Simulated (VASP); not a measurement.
# InSe (R3m) in VASP: further runs, part 2 of 2

VASP 6.6.1. Earlier steps stand in the parts before.

## 3. Single point, r2SCAN

This run uses another cell than the first one, of 29.82 Å³/atom.

Contents of POSCAR:

```
InSe
1.0
    2.0132454191      1.1623477847      8.4958956687
   -2.0132454191      1.1623477847      8.4958956687
    0.0000000000     -2.3246955694      8.4958956687
In Se
2 2
Direct
    0.8886000000      0.8886000000      0.8886000000
    0.0000000000      0.0000000000      0.0000000000
    0.1719000000      0.1719000000      0.1719000000
    0.3835000000      0.3835000000      0.3835000000
```

Contents of INCAR.step1:

```
PREC = Accurate
ENCUT = 520
ISMEAR = -1
SIGMA = 0.05
LREAL = False
LASPH = True
NELM = 60
NBANDS = 27
GGA = PE
ALGO = Normal
EDIFF = 1E-4
LWAVE = True
LCHARG = False
```

Contents of INCAR.step2:

```
PREC = Accurate
ENCUT = 520
EDIFF = 1E-6
ISMEAR = -1
SIGMA = 0.05
LREAL = False
LASPH = True
NELM = 60
ALGO = Normal
ISIF = 2
LWAVE = False
LCHARG = False
METAGGA = R2SCAN
LMIXTAU = True
NBANDS = 27
ISTART = 1
```

Contents of KPOINTS:

```
regular mesh
0
Gamma
  8 8 8
```

Potentials or basis: VASP PAW PBE potentials, release 64 (In_d, Se).

Launch:

```sh
cat potpaw_PBE.64/In_d/POTCAR potpaw_PBE.64/Se/POTCAR > POTCAR
cp INCAR.step1 INCAR
mpirun -np 1 vasp_std > vasp.out
cp INCAR.step2 INCAR
mpirun -np 1 vasp_std > vasp.out
```

OUTCAR:

```text
PREC = Accurate
   ENCUT = 520
   EDIFF = 1E-6
   ISMEAR = -1
   LREAL = False
   LASPH = True
   NELM = 60
   ISIF = 2
   METAGGA = R2SCAN
   ISTART = 1

 ion  position               nearest neighbor table
   1  0.889  0.889  0.889-   3 2.65   3 2.65   3 2.65   2 2.84
   2  0.000  0.000  0.000-   4 2.65   4 2.65   4 2.65   1 2.84
   3  0.172  0.172  0.172-   1 2.65   1 2.65   1 2.65
   4  0.383  0.383  0.383-   2 2.65   2 2.65   2 2.65

  LATTYP: Found a trigonal (rhomboedric) cell.
 ALAT       =     8.8082037161
 COS(alpha) =     0.8955162542

  Lattice vectors:

 A1 = (   2.0132454191,   1.1623477847,   8.4958956687)
 A2 = (  -2.0132454191,   1.1623477847,   8.4958956687)
 A3 = (   0.0000000000,  -2.3246955694,   8.4958956687)

Analysis of symmetry for initial positions (statically):
=====================================================================
 Subroutine PRICEL returns:
 Original cell was already a primitive cell.

 Routine SETGRP: Setting up the symmetry group for a
 trigonal (rhombohedral) supercell.

 Subroutine GETGRP returns: Found  6 space group operations
 (whereof  6 operations were pure point group operations)
 out of a pool of 12 trial point group operations.

The static configuration has the point symmetry C_3v.

Analysis of symmetry for dynamics (positions and initial velocities):
=====================================================================
 Subroutine PRICEL returns:
 Original cell was already a primitive cell.

 Routine SETGRP: Setting up the symmetry group for a
 trigonal (rhombohedral) supercell.

 Subroutine GETGRP returns: Found  6 space group operations
 (whereof  6 operations were pure point group operations)
 out of a pool of 12 trial point group operations.

The dynamic configuration has the point symmetry C_3v.

 Subroutine INISYM returns: Found  6 space group operations
 (whereof  6 operations are pure point group operations),
 and found     1 'primitive' translations

----------------------------------------------------------------------------------------

                                     Primitive cell

  volume of cell :     119.2870

  direct lattice vectors                    reciprocal lattice vectors
     2.013245419  1.162347785  8.495895669     0.248355216  0.143387951  0.039234631
    -2.013245419  1.162347785  8.495895669    -0.248355216  0.143387951  0.039234631
     0.000000000 -2.324695569  8.495895669     0.000000000 -0.286775901  0.039234631

  length of vectors
     8.808203716  8.808203716  8.808203716     0.289447359  0.289447359  0.289447359

  position of ions in fractional coordinates (direct lattice)
     0.888600000  0.888600000  0.888600000
     0.000000000  0.000000000  0.000000000
     0.171900000  0.171900000  0.171900000
     0.383500000  0.383500000  0.383500000

  ion indices of the primitive-cell ions
   primitive index   ion index
                 1           1
                 2           2
                 3           3
                 4           4

----------------------------------------------------------------------------------------

 KPOINTS: regular mesh

Automatic generation of k-mesh.
 Grid dimensions read from file:
 generate k-points for:    8    8    8

 Generating k-lattice:

  Cartesian coordinates                     Fractional coordinates (reciprocal lattice)
     0.031044402  0.017923494  0.004904329     0.125000000  0.000000000 -0.000000000
    -0.031044402  0.017923494  0.004904329     0.000000000  0.125000000 -0.000000000
     0.000000000 -0.035846988  0.004904329    -0.000000000 -0.000000000  0.125000000

  Length of vectors
     0.036180920  0.036180920  0.036180920

  Shift w.r.t. Gamma in fractional coordinates (k-lattice)
     0.000000000  0.000000000  0.000000000

 Subroutine IBZKPT returns following result:
 ===========================================

 Found     65 irreducible k-points:

 Following reciprocal coordinates:
            Coordinates               Weight
  0.000000  0.000000  0.000000      1.000000
  0.125000  0.000000  0.000000      6.000000
  0.250000  0.000000  0.000000      6.000000
  0.375000  0.000000  0.000000      6.000000
  0.500000  0.000000  0.000000      3.000000
  0.125000  0.125000  0.000000      6.000000
[... 16 lines left out ...]
  0.250000  0.125000  0.125000      6.000000
  0.375000  0.125000  0.125000      6.000000
 [... further k-points ...]
   k-points           NKPTS =     65   k-points in BZ     NKDIM =     65   number of bands    NBANDS=     27
   number of dos      NEDOS =    301   number of ions     NIONS =      4
   total plane-waves  NPLWV = 343000
   dimension x,y,z NGX =    70 NGY =   70 NGZ =   70
   dimension x,y,z NGXF=   140 NGYF=  140 NGZF=  140
   ions per type =               2   2
   NGX,Y,Z   is equivalent  to a cutoff of  13.21, 13.21, 13.21 a.u.
   NGXF,Y,Z  is equivalent  to a cutoff of  26.42, 26.42, 26.42 a.u.
 SYSTEM =  unknown system
   PREC   = accura    normal or accurate (medium, high low for compatibility)
   ISTART =      1    job   : 0-new  1-cont  2-samecut
   ICHARG =      0    charge: 1-file 2-atom 10-const
   ISPIN  =      1    spin polarized calculation?
   LNONCOLLINEAR =      F non collinear calculations
   LSORBIT =      F    spin-orbit coupling
   LASPH  =      T    aspherical Exc in radial PAW
   ENCUT  =  520.0 eV  38.22 Ry    6.18 a.u.  16.38 16.38 16.38*2*pi/ulx,y,z
   NELM   =     60;   NELMIN=  2; NELMDL=  0     # of ELM steps
   EDIFF  = 0.1E-05   stopping-criterion for ELM
   LREAL  =      F    real-space projection
   EDIFFG = 0.1E-04   stopping-criterion for IOM
   NSW    =      0    number of steps for IOM
   IBRION =     -1    ionic relax: 0-MD 1-quasi-New 2-CG
   NFREE  =      0    steps in history (QN), initial steepest desc. (CG)
   ISIF   =      2    stress and relaxation
   ISYM   =      2    0-nonsym 1-usesym 2-fastsym
   POTIM  = 0.5000    time-step for ionic-motion
   TEBEG  =    0.0;   TEEND  =   0.0 temperature during run
   PSTRESS=    0.0 pullay stress
   NELECT =      38.0000    total number of electrons
   NUPDOWN=      -1.0000    fix difference up-down
   EMIN   =  10.00;   EMAX   =-10.00  energy-range for DOS
   EFERMI =   0.00;   METHOD = LEGACY
   ISMEAR =    -1;   SIGMA  =   0.05  broadening in eV -4-tet -1-fermi 0-gaus
   EFERMI_NEDOS =   21; number of points for ismear=-14 and -15
   IALGO  =     38    algorithm
   IMIX   =      4    mixing-type and parameters
     AMIX     =   0.40;   BMIX     =  1.00
     AMIX_MAG =   1.60;   BMIX_MAG =  1.00
  volume/ion in A,a.u.               =      29.82       201.25
  Fermi-wavevector in a.u.,A,eV,Ry     =   1.118077  2.112859 17.008584  1.250096
  Thomas-Fermi vector in A             =   2.254705
   LORBIT       =      0    0 simple, 1 ext, 2 COOP (PROOUT), +10 PAW based schemes
   METAGGA = R2SCAN    functional components
   LHFCALC =     F    Hartree Fock is set to
   AEXX    =    0.0000 exact exchange contribution
   IVDW    =     0    specifies the selected vdW correction
   LEPSILON=     F    determine dielectric tensor
   LRPA    =     F    only Hartree local field effects (RPA)
 non-spin polarized calculation
  energy-cutoff  :      520.00
  volume of cell :      119.29
 maximum number of plane-waves:      3241
 NGX is ok and might be reduce to    70

 number of electron      37.9999997 magnetization

 Free energy of the ion-electron system (eV)
  ---------------------------------------------------
  ext. energy  EPLUGINS =         0.00000000
  ---------------------------------------------------
  free energy    TOTEN  =       -76.46573896 eV

  energy without entropy =      -76.46573733  energy(sigma->0) =      -76.46573814

 E-fermi :   4.0822     XC(G=0):  -9.3462

 val. band max:        3.6725533469   @ k =   0.5000   0.5000   0.5000
 cond. band min:       4.4695215987   @ k =   0.5000   0.5000   0.5000
 fundamental gap:      0.7969682519
 Fermi energy:         4.0822096820

 k-point     1 :       0.0000    0.0000    0.0000
  band No.  band energies     occupation
      1     -11.5542      2.00000
      2     -11.3944      2.00000
      3     -11.3944      2.00000
      4     -11.3196      2.00000
      5     -11.3196      2.00000
      6     -11.2852      2.00000
[... 709 lines left out ...]
     26      10.6175      0.00000
     27      11.0490      0.00000

 [... further k-points ...]

------------------------ aborting loop because EDIFF is reached ----------------------------------------

  FORCE on cell =-STRESS in cart. coord.  units (eV):
  Direction    XX          YY          ZZ          XY          YZ          ZX
  --------------------------------------------------------------------------------------
  -------------------------------------------------------------------------------------
  Total        0.2832010      0.2832010     -0.4525187      0.0000000      0.0000000      0.0000000
  in kB        3.8037514      3.8037514     -6.0779042      0.0000000      0.0000000      0.0000000
  external PRESSURE =       0.5098662 kB  Pullay stress =       0.0000000 kB

 VOLUME and BASIS-vectors are now :
 -----------------------------------------------------------------------------
  energy-cutoff  :      520.00
  volume of cell :      119.29
      direct lattice vectors                 reciprocal lattice vectors
     2.013245419  1.162347785  8.495895669     0.248355216  0.143387951  0.039234631
    -2.013245419  1.162347785  8.495895669    -0.248355216  0.143387951  0.039234631
     0.000000000 -2.324695569  8.495895669     0.000000000 -0.286775901  0.039234631

 POSITION                                       TOTAL-FORCE (eV/Angst)
 -----------------------------------------------------------------------------------
      0.00000      0.00000     22.64836         0.000000     -0.000000      0.169879
      0.00000      0.00000      0.00000         0.000000      0.000000     -0.152484
      0.00000      0.00000      4.38133         0.000000      0.000000      0.106006
      0.00000      0.00000      9.77453         0.000000      0.000000     -0.123401
 -----------------------------------------------------------------------------------
    total drift:                               -0.000000      0.000000      0.000242

  FREE ENERGIE OF THE ION-ELECTRON SYSTEM (eV)
  ---------------------------------------------------
  free  energy   TOTEN  =       -76.4657389553 eV

  energy  without entropy=      -76.4657373334  energy(sigma->0) =      -76.46573814
```

Run time: 45 min. Hardware: 1 thread of Intel Xeon 6975P-C (Granite Rapids), shared host; peak memory 0.85 GiB.

Results:

- Free energy: -76.4657 eV
- Pressure: 0.1 GPa
- Largest force: 0.170 eV/Å
- Band gap on the k mesh: 0.80 eV

Forces on the atoms (eV/Å):
```
In   0.000  0.000  0.170
In   0.000  0.000 -0.152
Se   0.000  0.000  0.106
Se   0.000  0.000 -0.123
```

Levels at points of the mesh, in eV from the valence-band top:
```
           k point  band 17  band 18  band 19  band 20  band 21  band 22
(0.00, 0.00, 0.00)    -1.35    -1.26    -1.26     1.99     2.53     4.72
(0.50, 0.00, 0.00)    -2.38    -2.28    -1.68     1.50     2.25     4.00
(0.50, 0.50, 0.00)    -2.54    -2.10    -1.51     1.48     2.24     3.67
(0.50, 0.50, 0.50)    -1.19    -1.19     0.00     0.80     2.59     4.64
```

Caveat: the PAW data sets were made with another functional, which shifts forces and pressure a little; spin-orbit coupling is left out, which moves the levels of the heavy elements.

## 4. Single point, PBE, non-collinear spin, zero start, spin-orbit coupling

This run uses another cell than the first one, of 30.41 Å³/atom.

Contents of INCAR:

```
SYSTEM = InSe
ALGO     = Normal         ! electronic algorithm
EDIFF    = 1E-6           ! SCF threshold, eV
ENCUT    = 520            ! plane-wave cutoff, eV
GGA      = PE             ! functional
GGA_COMPAT= .FALSE.      
ISIF     = 2              ! what is computed and relaxed
ISMEAR   = -1             ! smearing method
KPAR     = 2            
LASPH    = .TRUE.         ! aspherical terms in the spheres
LCHARG   = .FALSE.        ! write CHGCAR
LORBIT   = 11             ! projections on sites
LORBMOM  = .TRUE.       
LREAL    = .FALSE.        ! projectors in reciprocal space
LSORBIT  = .TRUE.         ! spin-orbit coupling
LWAVE    = .FALSE.        ! write WAVECAR
MAGMOM   = 0 0 0 0 0 0 0 0 0 0 0 0 ! initial moments
NBANDS   = 52             ! bands
NELM     = 150            ! most SCF steps
PREC     = Accurate       ! precision mode
SIGMA    = 0.05           ! smearing width, eV
```

Contents of KPOINTS:

```
k-points
0
G
  8 8 8
  0 0 0
```

Contents of POSCAR:

```
InSe
1.0
    2.0263188076      1.1698957091      8.5510653682
   -2.0263188076      1.1698957091      8.5510653682
    0.0000000000     -2.3397914182      8.5510653682
In Se
2 2
Direct
    0.8886000000      0.8886000000      0.8886000000
    0.0000000000      0.0000000000      0.0000000000
    0.1719000000      0.1719000000      0.1719000000
    0.3835000000      0.3835000000      0.3835000000
```

Launch:

```sh
cat potpaw_PBE.64/In_d/POTCAR potpaw_PBE.64/Se/POTCAR > POTCAR
mpirun -np 2 vasp_ncl > vasp.out
```

Run time: 54 min. Hardware: 2 MPI ranks of Intel Xeon 6975P-C (Granite Rapids), shared host; peak memory 2.6 GiB.

It converged, with:

```yaml
Free_energy: -14.2998 eV
Pressure: 0.8 GPa
Largest_force: 0.225 eV/Å
Net_moment: 0.00 μB per cell
Valence_electrons_inside_the_program's_atomic_spheres: In 11.38; Se 3.82
```

Forces on the atoms (eV/Å):
```
In   0.000  0.000  0.225
In   0.000  0.000 -0.209
Se   0.000  0.000  0.016
Se   0.000  0.000 -0.032
```

Stress tensor (GPa, compression positive):
```
1.09 0.00 0.00
0.00 1.09 0.00
0.00 0.00 0.11
```

Moments on the atoms (μB; x, y, z):
```
In  0.00 0.00 0.00
In  0.00 0.00 0.00
Se  0.00 0.00 0.00
Se  0.00 0.00 0.00
```

## 5. Summary

| level | spin | cell | gap on the mesh (eV) | pressure (GPa) | largest force (eV/Å) |
| --- | --- | --- | --- | --- | --- |
| r2SCAN | off | a = 8.692 Å, angles 26.4°, 4 atoms | 0.92 | 2.3 | 0.33 |
| r2SCAN | off | a = 8.808 Å, angles 26.4°, 4 atoms | 0.80 | 0.1 | 0.17 |
| PBE | non-collinear, zero start, SOC | a = 8.865 Å, angles 26.4°, 4 atoms | - | 0.8 | 0.23 |

Alike in all rows: task single point; potentials or basis VASP PAW PBE potentials, release 64 (In_d, Se); k mesh 8 × 8 × 8; cutoff (eV) 520; smearing fermi-dirac 0.05 eV.

Caveats: the PAW data sets were made with another functional, which shifts forces and pressure a little (at least some runs); spin-orbit coupling is left out, which moves the levels of the heavy elements (at least some runs).

Total energies depend on the potentials used, so only differences within one code and one set of settings carry meaning.

## 6. Against experiment

Step 3. A measured gap of InSe is 1.25 eV (300 K; “The Interaction of Hydrogen with the van der Waals Crystal γ-InSe”, 2020, pmc:7321205); the calculated 0.80 eV misses it by -0.45 eV. Spin-orbit coupling on In, Se is left out. The value is that of r2SCAN on a finite k mesh, which can miss the band edges, without temperature or zero-point motion.
